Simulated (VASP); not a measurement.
## Cr5Au: single point with r2SCAN

The system is Cr5Au.

```
Cr Au
1.0
     0.00000    3.40747    3.40747
     3.40747    0.00000    3.40747
     3.40747    3.40747    0.00000
Cr Au
5 1
Direct
  0.62500 0.62500 0.62500
  0.12500 0.62500 0.62500
  0.62500 0.62500 0.12500
  0.62500 0.12500 0.62500
  0.25000 0.25000 0.25000
  0.00000 0.00000 0.00000
```

```json
{
  "Program": "VASP 6.6.1",
  "Task": "single point",
  "Functional": "r2SCAN",
  "Potentials or basis": "VASP PAW PBE potentials, release 64 (Cr_pv, Au)",
  "Cutoff": "520 eV",
  "k mesh": "9 × 9 × 9",
  "Occupations": "fermi-dirac, width 0.0958 eV",
  "Spin": "no spin polarisation",
  "Dipole correction": "no",
  "Further INCAR settings": "ALGO = Normal; EDIFF = 1e-06; NBANDS = 44"
}
```

```
Pressure               : -12.8 GPa
Band gap on the k mesh : zero (an odd number of electrons rules out a gap without spin polarisation)
```

Levels at points of the mesh, in eV from the Fermi level:
```csv
k point,band 33,band 34,band 35,band 36,band 37,band 38,band 39,band 40
"(0.00, 0.00, 0.00)",-0.36,-0.27,-0.27,1.27,1.27,1.27,1.86,1.86
```

Run time: 8.7 min on 1 thread of Intel Xeon 8259CL, on a shared host, peak memory 0.25 GiB.

Caveat: the cell stands under tension; the PAW data sets were made with another functional, which shifts forces and pressure a little; spin-orbit coupling is left out, which moves the levels of the heavy elements; the run has no spin polarisation. Spin polarisation is off, so any magnetic state and its effect on volume and gap are missing.
